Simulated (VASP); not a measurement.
A run of VASP 6.6.1 is set up as follows.

The input INCAR:

```
SYSTEM = W
  ALGO = Normal
  DIPOL = 0.5 0.5 0.713
  EDIFF = 1E-6
  ENCUT = 400
  GGA = PE
  GGA_COMPAT = .False.
  IDIPOL = 3
  ISIF = 2
  ISMEAR = 1
  LASPH = .True.
  LCHARG = .False.
  LDIPOL = .True.
  LREAL = .False.
  LWAVE = .False.
  NBANDS = 36
  NELM = 120
  NELMDL = -8
  PREC = Accurate
  SIGMA = 0.1
```

File KPOINTS:

```
k-points
0
Gamma
  10 10 1
  0 0 0
```

The input POSCAR:

```
W
1.0
    3.2492474848      0.0000000000      0.0000000000
    0.0000000000      3.2492474848      0.0000000000
    0.0000000000      0.0000000000     30.4815020985
W
4
Direct
    0.0000000000      0.0000000000      0.6393195042
    0.5000000000      0.5000000000      0.6859453855
    1.0000000000      0.0000000000      0.7414424332
    0.5000000000      0.5000000000      0.7847638267
```

Potentials or basis: VASP PAW PBE potentials, release 64 (W_sv).

Run with:

```console
$ cat potpaw_PBE.64/W_sv/POTCAR > POTCAR
$ mpirun -np 1 vasp_std > vasp.out
```

What does it give for the largest force?

1.459 eV/Å.

Estimate the band gap on the k mesh.

zero (bands 28 and 29 overlap by 1.51 eV).

Forces in eV/Å, atoms in the order of the input:
```
W    0.000  0.000  1.459
W    0.000  0.000 -1.427
W    0.000  0.000  0.223
W    0.000  0.000 -0.255
```

Caveat: spin-orbit coupling is left out, which moves the levels of the heavy elements.

The PBE single point behind this (4 atoms in its input) took 4.1 min (wall time) on one MPI rank of Intel Xeon (Emerald Rapids). The host was shared with other jobs, which can slow a run.
